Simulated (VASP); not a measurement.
A run of VASP 6.6.1:

The input INCAR:

```
PREC = Accurate
ENCUT = 600
EDIFF = 1E-6
ISMEAR = 0
SIGMA = 0.15
LREAL = F
LASPH = T
NELM = 120
ALGO = Normal
ISIF = 2
LWAVE = F
LCHARG = F
GGA = PE
NBANDS = 25
GGA_COMPAT = F
```

Contents of KPOINTS:

```
regular mesh
0
Gamma
  5 5 5
```

File POSCAR:

```
Ta2B2O
1.0
   -2.0811637268      2.0811637268      3.4470552523
    2.0811637268     -2.0811637268      3.4470552523
    2.0811637268      2.0811637268     -3.4470552523
Ta B O
2 2 1
Direct
    0.7500000000      0.2500000000      0.5000000000
    0.2500000000      0.7500000000      0.5000000000
    0.3822486930      0.3822486930      0.0000000000
    0.6177513070      0.6177513070      0.0000000000
    0.0000000000      0.0000000000      0.0000000000
```

Potentials or basis: VASP PAW PBE potentials, release 64 (Ta_pv, B, O).

Run with:

```sh
$ cat potpaw_PBE.64/Ta_pv/POTCAR potpaw_PBE.64/B/POTCAR potpaw_PBE.64/O/POTCAR > POTCAR
$ mpirun -np 1 vasp_std > vasp.out
```

Hardware: 1 thread of Intel(R) Xeon(R) Processor (Emerald Rapids), with other jobs on the host.

Task: How long does it take, and how much memory?

Result: Run time: 52 s on 1 thread of Intel(R) Xeon(R) Processor (Emerald Rapids), on a shared host, peak memory 0.22 GiB. Counts: scf iterations 15, k points 18.
